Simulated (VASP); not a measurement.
The system is KRbF2.

```
K Rb F
1.0
     1.93283    1.11592    6.34523
    -1.93283    1.11592    6.34523
     0.00000   -2.23184    6.34523
K Rb F
1 1 2
Direct
  0.00000 0.00000 0.00000
  0.50000 0.50000 0.50000
  0.25488 0.25488 0.25488
  0.74512 0.74512 0.74512
```

Base run:

- Program: VASP 6.6.1
- Functional: r2SCAN
- Potentials or basis: VASP PAW PBE potentials, release 64 (K_sv, Rb_sv, F)
- Cutoff: 520 eV
- k mesh: 6 × 6 × 6
- Occupations: gaussian, width 0.01 eV
- Spin: no spin polarisation

Its results: band gap on the k mesh 6.64 eV; pressure 0.0 GPa.

Question: The run is repeated on the same cell with these changes: functional from r2SCAN to PBE; k mesh from 6 × 6 × 6 to 8 × 8 × 8. What comes out?

Answer: Band gap on the k mesh 5.98 eV; pressure 1.8 GPa.

Several settings changed at once.

Caveats: the PAW data sets were made with another functional, which shifts forces and pressure a little (at least some runs).

A k mesh can miss the band edges.

Wall times with 4 atoms in the input: PBE single point, 5.2 min; r2SCAN single point, 13 min. They ran on one MPI rank of Intel Xeon Platinum 8375C (Ice Lake). The times give a sense of scale, and aren't a controlled comparison. The hosts were shared, so the times are rough.
